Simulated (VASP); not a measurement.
# Be3V (Fm-3m) in VASP: single point with PBE

Aim: the single point of Be3V with PBE.

All numbers are computed with VASP 6.6.1; they aren't measurements. Logs are shortened: lines on timing, memory, paths and dates and some standing lists are left out, and cuts for length are marked.

## Step 1: The cell of the first run

The structure is cubic, space group Fm-3m (No. 225). Conventional cell: a = 5.328 Å, b = 5.328 Å, c = 5.328 Å, α = 90.00°, β = 90.00°, γ = 90.00°. Within 3.0 Å of Be (site symmetry -43m) lie 10 Be at 2.31 to 2.66 Å and 4 V at 2.31 Å. Be (site symmetry m-3m) has 8 Be at 2.31 Å and 6 V at 2.66 Å within 3.0 Å. V (site symmetry m-3m) has 14 Be at 2.31 to 2.66 Å within 3.0 Å.

## Step 2: Single point, PBE, collinear spin, ferromagnetic start

INCAR

```
SYSTEM = Be3V
PREC = Accurate ; ENCUT = 600
EDIFF = 1E-6 ; ISMEAR = 0
SIGMA = 0.1 ; LREAL = .False.
LASPH = .True. ; NELM = 200
ALGO = Normal ; ISIF = 2
LWAVE = .False. ; LCHARG = .False.
ISPIN = 2 ; MAGMOM = 0 0 0 2
LORBIT = 11 ; LMAXMIX = 4
GGA = PE ; NBANDS = 22
GGA_COMPAT = .False.
```

KPOINTS

```
Automatic mesh
0
Gamma
  6 6 6
  0 0 0
```

POSCAR

```
Be3V
1.0
    0.0000000000      2.6640805706      2.6640805706
    2.6640805706      0.0000000000      2.6640805706
    2.6640805706      2.6640805706      0.0000000000
Be V
3 1
Direct
    0.2500000000      0.2500000000      0.2500000000
    0.7500000000      0.7500000000      0.7500000000
    0.5000000000      0.5000000000      0.5000000000
    0.0000000000      0.0000000000      0.0000000000
```

Potentials or basis: VASP PAW PBE potentials, release 64 (Be, V_sv).

Started as:

```sh
> cat potpaw_PBE.64/Be/POTCAR potpaw_PBE.64/V_sv/POTCAR > POTCAR
> mpirun -np 1 vasp_std > vasp.out
```

OUTCAR:

```text
SYSTEM = Be3V
   PREC = Accurate
   ENCUT = 600
   EDIFF = 1E-6
   ISMEAR = 0
   LREAL = .False.
   LASPH = .True.
   NELM = 200
   ISIF = 2
   ISPIN = 2
   LORBIT = 11
   GGA = PE

 ion  position               nearest neighbor table
   1  0.250  0.250  0.250-   4 2.31   4 2.31   4 2.31   3 2.31   4 2.31   3 2.31   3 2.31   3 2.31

   2  0.750  0.750  0.750-   3 2.31   3 2.31   3 2.31   3 2.31   4 2.31   4 2.31   4 2.31   4 2.31

   3  0.500  0.500  0.500-   1 2.31   1 2.31   1 2.31   1 2.31   2 2.31   2 2.31   2 2.31   2 2.31

   4  0.000  0.000  0.000-   2 2.31   2 2.31   2 2.31   1 2.31   2 2.31   1 2.31   1 2.31   1 2.31

  LATTYP: Found a face centered cubic cell.
 ALAT       =     5.3281611412

  Lattice vectors:

 A1 = (   0.0000000000,   2.6640805706,   2.6640805706)
 A2 = (   2.6640805706,   0.0000000000,   2.6640805706)
 A3 = (   2.6640805706,   2.6640805706,   0.0000000000)

Analysis of symmetry for initial positions (statically):
=====================================================================
 Subroutine PRICEL returns:
 Original cell was already a primitive cell.

 Routine SETGRP: Setting up the symmetry group for a
 face centered cubic supercell.

 Subroutine GETGRP returns: Found 48 space group operations
 (whereof 48 operations were pure point group operations)
 out of a pool of 48 trial point group operations.

The static configuration has the point symmetry O_h .

Analysis of symmetry for dynamics (positions and initial velocities):
=====================================================================
 Subroutine PRICEL returns:
 Original cell was already a primitive cell.

 Routine SETGRP: Setting up the symmetry group for a
 face centered cubic supercell.

 Subroutine GETGRP returns: Found 48 space group operations
 (whereof 48 operations were pure point group operations)
 out of a pool of 48 trial point group operations.

The dynamic configuration has the point symmetry O_h .

Analysis of structural, dynamic, and magnetic symmetry:
=====================================================================
 Subroutine PRICEL returns:
 Original cell was already a primitive cell.

 Routine SETGRP: Setting up the symmetry group for a
 face centered cubic supercell.

 Subroutine GETGRP returns: Found 48 space group operations
 (whereof 48 operations were pure point group operations)
 out of a pool of 48 trial point group operations.

The overall configuration has the point symmetry O_h .

 Subroutine INISYM returns: Found 48 space group operations
 (whereof 48 operations are pure point group operations),
 and found     1 'primitive' translations

----------------------------------------------------------------------------------------

                                     Primitive cell

  volume of cell :      37.8157

  direct lattice vectors                    reciprocal lattice vectors
     0.000000000  2.664080571  2.664080571    -0.187682011  0.187682011  0.187682011
     2.664080571  0.000000000  2.664080571     0.187682011 -0.187682011  0.187682011
     2.664080571  2.664080571  0.000000000     0.187682011  0.187682011 -0.187682011

  length of vectors
     3.767578874  3.767578874  3.767578874     0.325074779  0.325074779  0.325074779

  position of ions in fractional coordinates (direct lattice)
     0.250000000  0.250000000  0.250000000
     0.750000000  0.750000000  0.750000000
     0.500000000  0.500000000  0.500000000
     0.000000000  0.000000000  0.000000000

  ion indices of the primitive-cell ions
   primitive index   ion index
                 1           1
                 2           2
                 3           3
                 4           4

----------------------------------------------------------------------------------------

 KPOINTS: Automatic mesh

Automatic generation of k-mesh.
 Grid dimensions read from file:
 generate k-points for:    6    6    6

 Generating k-lattice:

  Cartesian coordinates                     Fractional coordinates (reciprocal lattice)
    -0.031280335  0.031280335  0.031280335     0.166666667  0.000000000  0.000000000
     0.031280335 -0.031280335  0.031280335     0.000000000  0.166666667  0.000000000
     0.031280335  0.031280335 -0.031280335     0.000000000  0.000000000  0.166666667

  Length of vectors
     0.054179130  0.054179130  0.054179130

  Shift w.r.t. Gamma in fractional coordinates (k-lattice)
     0.000000000  0.000000000  0.000000000

 Subroutine IBZKPT returns following result:
 ===========================================

 Found     16 irreducible k-points:

 Following reciprocal coordinates:
            Coordinates               Weight
  0.000000  0.000000  0.000000      1.000000
  0.166667  0.000000  0.000000      8.000000
  0.333333  0.000000  0.000000      8.000000
  0.500000  0.000000  0.000000      4.000000
  0.166667  0.166667  0.000000      6.000000
  0.333333  0.166667  0.000000     24.000000
[... 8 lines left out ...]
 -0.333333  0.333333  0.166667     24.000000
 -0.333333  0.500000  0.166667     12.000000
   k-points           NKPTS =     16   k-points in BZ     NKDIM =     16   number of bands    NBANDS=     22
   number of dos      NEDOS =    301   number of ions     NIONS =      4
   total plane-waves  NPLWV =  27000
   dimension x,y,z NGX =    30 NGY =   30 NGZ =   30
   dimension x,y,z NGXF=    60 NGYF=   60 NGZF=   60
   ions per type =               3   1
   NGX,Y,Z   is equivalent  to a cutoff of  13.24, 13.24, 13.24 a.u.
   NGXF,Y,Z  is equivalent  to a cutoff of  26.48, 26.48, 26.48 a.u.
 SYSTEM =  Be3V
   PREC   = accura    normal or accurate (medium, high low for compatibility)
   ISTART =      0    job   : 0-new  1-cont  2-samecut
   ICHARG =      2    charge: 1-file 2-atom 10-const
   ISPIN  =      2    spin polarized calculation?
   LNONCOLLINEAR =      F non collinear calculations
   LSORBIT =      F    spin-orbit coupling
   LASPH  =      T    aspherical Exc in radial PAW
   ENCUT  =  600.0 eV  44.10 Ry    6.64 a.u.   7.52  7.52  7.52*2*pi/ulx,y,z
   NELM   =    200;   NELMIN=  2; NELMDL= -5     # of ELM steps
   EDIFF  = 0.1E-05   stopping-criterion for ELM
   LREAL  =      F    real-space projection
   EDIFFG = 0.1E-04   stopping-criterion for IOM
   NSW    =      0    number of steps for IOM
   IBRION =     -1    ionic relax: 0-MD 1-quasi-New 2-CG
   NFREE  =      0    steps in history (QN), initial steepest desc. (CG)
   ISIF   =      2    stress and relaxation
   ISYM   =      2    0-nonsym 1-usesym 2-fastsym
   POTIM  = 0.5000    time-step for ionic-motion
   TEBEG  =    0.0;   TEEND  =   0.0 temperature during run
   PSTRESS=    0.0 pullay stress
   NELECT =      19.0000    total number of electrons
   NUPDOWN=      -1.0000    fix difference up-down
   EMIN   =  10.00;   EMAX   =-10.00  energy-range for DOS
   EFERMI =   0.00;   METHOD = LEGACY
   ISMEAR =     0;   SIGMA  =   0.10  broadening in eV -4-tet -1-fermi 0-gaus
   EFERMI_NEDOS =   21; number of points for ismear=-14 and -15
   IALGO  =     38    algorithm
   IMIX   =      4    mixing-type and parameters
     AMIX     =   0.40;   BMIX     =  1.00
     AMIX_MAG =   1.60;   BMIX_MAG =  1.00
  volume/ion in A,a.u.               =       9.45        63.80
  Fermi-wavevector in a.u.,A,eV,Ry     =   1.301474  2.459428 23.046002  1.693833
  Thomas-Fermi vector in A             =   2.432605
   LORBIT       =     11    0 simple, 1 ext, 2 COOP (PROOUT), +10 PAW based schemes
   GGA     = PE    functional components
   LHFCALC =     F    Hartree Fock is set to
   AEXX    =    0.0000 exact exchange contribution
   IVDW    =     0    specifies the selected vdW correction
   LEPSILON=     F    determine dielectric tensor
   LRPA    =     F    only Hartree local field effects (RPA)
 spin polarized calculation
 Gauss-broadening in eV      SIGMA  =   0.10
  energy-cutoff  :      600.00
  volume of cell :       37.82
 maximum number of plane-waves:      1283
   NGX = 15   NGY = 15   NGZ = 15

 number of electron      19.0000005 magnetization      -0.0067959

 number of electron      19.0000004 magnetization       0.5795109

 Free energy of the ion-electron system (eV)
  ---------------------------------------------------
  ext. energy  EPLUGINS =         0.00000000
  ---------------------------------------------------
  free energy    TOTEN  =       -19.90479415 eV

  energy without entropy =      -19.88295374  energy(sigma->0) =      -19.89387395

 E-fermi :   7.8896     XC(G=0): -11.3479

 val. band max:        7.8487883574   @ k =   0.5000   0.3333   0.1667
 cond. band min:       7.8903285154   @ k =   0.5000   0.5000   0.0000
 fundamental gap:      0.0415401580
 Fermi energy:         7.8896308890

 spin component 1

 k-point     1 :       0.0000    0.0000    0.0000
  band No.  band energies     occupation
      1     -56.4166      1.00000
      2     -30.3106      1.00000
      3     -30.3106      1.00000
      4     -30.3106      1.00000
      5      -1.8897      1.00000
      6       5.1921      1.00000
[... 13 lines left out ...]
     20      15.3846      0.00000
     21      18.8625      0.00000

 k-point     2 :       0.1667    0.0000    0.0000
  band No.  band energies     occupation
      1     -56.4161      1.00000
      2     -30.3186      1.00000
      3     -30.3119      1.00000
      4     -30.3119      1.00000
      5      -1.5071      1.00000
      6       4.6065      1.00000
[... 13 lines left out ...]
     20      17.4907      0.00000
     21      19.6184      0.00000
[... 294 lines left out ...]
      4     -30.3212      1.00000
      5       1.9899      1.00000
      6       2.1541      1.00000
[... 13 lines left out ...]
     20      20.4128      0.00000
     21      20.4252      0.00000

 k-point    16 :      -0.3333    0.5000    0.1667
  band No.  band energies     occupation
      1     -56.4140      1.00000
      2     -30.3361      1.00000
      3     -30.3285      1.00000
      4     -30.3246      1.00000
      5       2.0782      1.00000
      6       2.9212      1.00000
[... 13 lines left out ...]
     20      19.8027      0.00000
     21      20.7462      0.00000
 Fermi energy:         7.8896308890

 spin component 2

 k-point     1 :       0.0000    0.0000    0.0000
  band No.  band energies     occupation
      1     -55.8661      1.00000
      2     -29.7652      1.00000
      3     -29.7652      1.00000
      4     -29.7652      1.00000
      5      -1.8446      1.00000
      6       5.4664      1.00000
[... 13 lines left out ...]
     20      15.5331      0.00000
     21      18.8919      0.00000

 k-point     2 :       0.1667    0.0000    0.0000
  band No.  band energies     occupation
      1     -55.8656      1.00000
      2     -29.7736      1.00000
      3     -29.7667      1.00000
      4     -29.7667      1.00000
      5      -1.4627      1.00000
      6       4.8019      1.00000
[... 13 lines left out ...]
     20      17.6618      0.00000
     21      19.6488      0.00000
[... 294 lines left out ...]
      4     -29.7763      1.00000
      5       2.0202      1.00000
      6       2.2288      1.00000
[... 13 lines left out ...]
     20      20.4389      0.00000
     21      20.4552      0.00000

 k-point    16 :      -0.3333    0.5000    0.1667
  band No.  band energies     occupation
      1     -55.8634      1.00000
      2     -29.7919      1.00000
      3     -29.7839      1.00000
      4     -29.7799      1.00000
      5       2.1405      1.00000
      6       2.9615      1.00000
[... 13 lines left out ...]
     20      19.8190      0.00000
     21      20.7526      0.00000
 [bands above 21 left out]

------------------------ aborting loop because EDIFF is reached ----------------------------------------

  FORCE on cell =-STRESS in cart. coord.  units (eV):
  Direction    XX          YY          ZZ          XY          YZ          ZX
  --------------------------------------------------------------------------------------
  -------------------------------------------------------------------------------------
  Total        0.0415276      0.0415276      0.0415276      0.0000000      0.0000000      0.0000000
  in kB        1.7594432      1.7594432      1.7594432      0.0000000      0.0000000      0.0000000
  external PRESSURE =       1.7594432 kB  Pullay stress =       0.0000000 kB

 VOLUME and BASIS-vectors are now :
 -----------------------------------------------------------------------------
  energy-cutoff  :      600.00
  volume of cell :       37.82
      direct lattice vectors                 reciprocal lattice vectors
     0.000000000  2.664080571  2.664080571    -0.187682011  0.187682011  0.187682011
     2.664080571  0.000000000  2.664080571     0.187682011 -0.187682011  0.187682011
     2.664080571  2.664080571  0.000000000     0.187682011  0.187682011 -0.187682011

 POSITION                                       TOTAL-FORCE (eV/Angst)
 -----------------------------------------------------------------------------------
      1.33204      1.33204      1.33204        -0.000000     -0.000000      0.000000
      3.99612      3.99612      3.99612         0.000000      0.000000     -0.000000
      2.66408      2.66408      2.66408        -0.000000      0.000000     -0.000000
      0.00000      0.00000      0.00000        -0.000000      0.000000     -0.000000
 -----------------------------------------------------------------------------------
    total drift:                                0.000000     -0.000000     -0.000000

  FREE ENERGIE OF THE ION-ELECTRON SYSTEM (eV)
  ---------------------------------------------------
  free  energy   TOTEN  =       -19.9047941520 eV

  energy  without entropy=      -19.8829537384  energy(sigma->0) =      -19.89387395

 total charge

# of ion       s       p       d       tot
------------------------------------------
    1        0.460   0.718   0.000   1.178
    2        0.460   0.718   0.000   1.178
    3        0.385   0.680   0.000   1.066
    4        2.265   6.198   3.251  11.713
--------------------------------------------------
tot          3.571   8.314   3.251  15.135

 magnetization (x)

# of ion       s       p       d       tot
------------------------------------------
    1       -0.003  -0.001   0.000  -0.004
    2       -0.003  -0.001   0.000  -0.004
    3       -0.004  -0.013   0.000  -0.017
    4        0.014   0.003   0.556   0.573
--------------------------------------------------
tot          0.003  -0.012   0.556   0.547
```

Wall time 35 s (1 thread of Intel Xeon 8481C, shared host); peak memory 0.19 GiB.

What came out:

```
Free energy                                           : -19.9048 eV
Pressure                                              : 0.2 GPa
Net moment                                            : 0.58 μB per cell
Site moments                                          : Be -0.00, -0.02 (each value once); V +0.57 μB
Valence electrons inside the program's atomic spheres : Be 1.18, 1.07 (each value once); V 11.71
```

Caveat: a moment this small can come from the mesh or the smearing.
